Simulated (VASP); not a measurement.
SnSe: single point with r2SCAN

SnSe:

```
Sn Se
1.0
     0.00000    3.36398    3.36398
     3.36398    0.00000    3.36398
     3.36398    3.36398    0.00000
Sn Se
1 1
Direct
  0.00000 0.00000 0.00000
  0.25000 0.25000 0.25000
```

```json
{
  "Program": "VASP 6.6.1",
  "Task": "single point",
  "Functional": "r2SCAN",
  "Potentials or basis": "VASP PAW PBE potentials, release 64 (Sn_d, Se)",
  "Cutoff": "520 eV",
  "k mesh": "6 × 6 × 6",
  "Occupations": "fermi-dirac, width 0.02 eV",
  "Spin": "no spin polarisation"
}
```

- Pressure: 0.0 GPa
- Band gap on the k mesh: 0.22 eV (least direct gap 0.74 eV)

Levels at points of the mesh, in eV from the valence-band top:
| k point | band 8 | band 9 | band 10 | band 11 | band 12 | band 13 |
| --- | --- | --- | --- | --- | --- | --- |
| (0.00, 0.00, 0.00) | -2.36 | -2.36 | -2.36 | 1.73 | 1.73 | 1.73 |
| (0.50, 0.00, 0.00) | -2.89 | -2.89 | -2.09 | 2.52 | 2.52 | 3.66 |
| (0.50, 0.50, 0.00) | -3.60 | -3.60 | -0.51 | 0.22 | 4.75 | 4.75 |

Run time: 42 s on 1 thread of Intel(R) Xeon(R) 6975P-C (Granite Rapids), on a shared host, peak memory 0.21 GiB.

Caveat: the structure was generated, so it needn't be the stable form of SnSe; semilocal functionals underestimate gaps, and a narrow one can read as zero; the PAW data sets were made with another functional, which shifts forces and pressure a little; spin-orbit coupling is left out, which moves the levels of the heavy elements. A k mesh can miss the band edges.
